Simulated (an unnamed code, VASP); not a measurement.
**One calculation of BN, two programs**

```
B N
1.0
    -0.00602    1.79881    1.79881
     1.79881   -0.00602    1.79881
     1.79881    1.79881   -0.00602
B N
1 1
Cartesian
  0.0000 0.0000 0.0000
  0.8979 0.8979 0.8979
```

Change from the starting cell: shear_111 strain -0.5%.

Alike in both runs: task single point; functional r2SCAN; k mesh 12 × 12 × 12; no spin polarisation.

|  | VASP | unnamed code |
| --- | --- | --- |
| version | VASP 6.6.1 | unnamed code |
| potentials or method | VASP PAW PBE potentials, release 64 (B_h, N_h) | plane waves, PAW |
| plane-wave cutoff (eV) | 1460 | 500 |
| occupations | gaussian, width 0.01 eV | fixed |
| valence electrons in the cell | 8 | 8 |

```tsv
	VASP	unnamed code	unnamed code less VASP
gap on the k mesh at the Fermi level (eV)	4.99	5.00	+0.005
pressure (GPa)	1.5	2.0	+0.47
traceless stress, the component that is largest in VASP (GPa)	1.59	1.59	-0.002
rms of the force components (eV/Å)	0.004	0.004	-0.0001
```

VASP's potentials were made for PBE, not for r2SCAN. Atom by atom the forces differ by 0.000 eV/Å (rms over components).

Time and hardware:

- unnamed code: 4.7 s of wall time on 4 threads of an Intel Xeon at 2.5 GHz (Skylake/Cascade Lake), started by `dft run input.yaml --threads 4 --pin off --max-ram 4608MiB --backend cpu --events-out ev --progress --plain --runs-dir out`.

Each time is that of a single run on a host shared with other jobs, which can slow it. A run may also have computed things that aren't shown. The unnamed code was a development build. These times show the scale of the cost.
